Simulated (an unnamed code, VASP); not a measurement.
# Al: VASP beside the unnamed code

```
Al
1.0
     2.60152    0.00000    0.00000
    -1.30076    2.25298    0.00000
     0.00000    0.00000    4.86685
Al
2
Direct
  0.66667 0.33333 0.75000
  0.33333 0.66667 0.25000
```

Change from the starting cell: strain -0.0750 x Voigt [1, 1, 0, 0, 0, 0], atoms carried along.

Alike in both runs: task single point; functional PBEsol; k mesh 18 × 18 × 10; occupations gaussian, width 0.15 eV; no spin polarisation.

|  | VASP | unnamed code |
| --- | --- | --- |
| version | VASP 6.6.1 | unnamed code |
| potentials or method | VASP PAW PBE potentials, release 64 (Al) | scalar-relativistic, plane waves, PAW |
| plane-wave cutoff (eV) | 520 | 420 |
| valence electrons in the cell | 6 | 6 |

```tsv
	VASP	unnamed code	unnamed code less VASP
gap on the k mesh at the Fermi level (eV)	none	none	-
pressure (GPa)	17.4	17.3	-0.14
traceless stress, the component that is largest in VASP (GPa)	-12.97	-12.88	+0.093
```

VASP's potentials were made for PBE, not for PBEsol. A gap of «none» marks a metal or a gap that the smearing closes.

Cost of the runs:

- unnamed code: 7.4 s of wall time on 1 thread of an Intel Xeon at 2.5 GHz (Skylake/Cascade Lake), started by `dft run input.yaml --threads 1 --pin off --max-ram 2560MiB --backend cpu --events-out ev --progress --plain --runs-dir out`.

Each run was timed once on a host shared with other jobs, which can slow it. A run may also have computed things that aren't shown. The unnamed code was a development build.
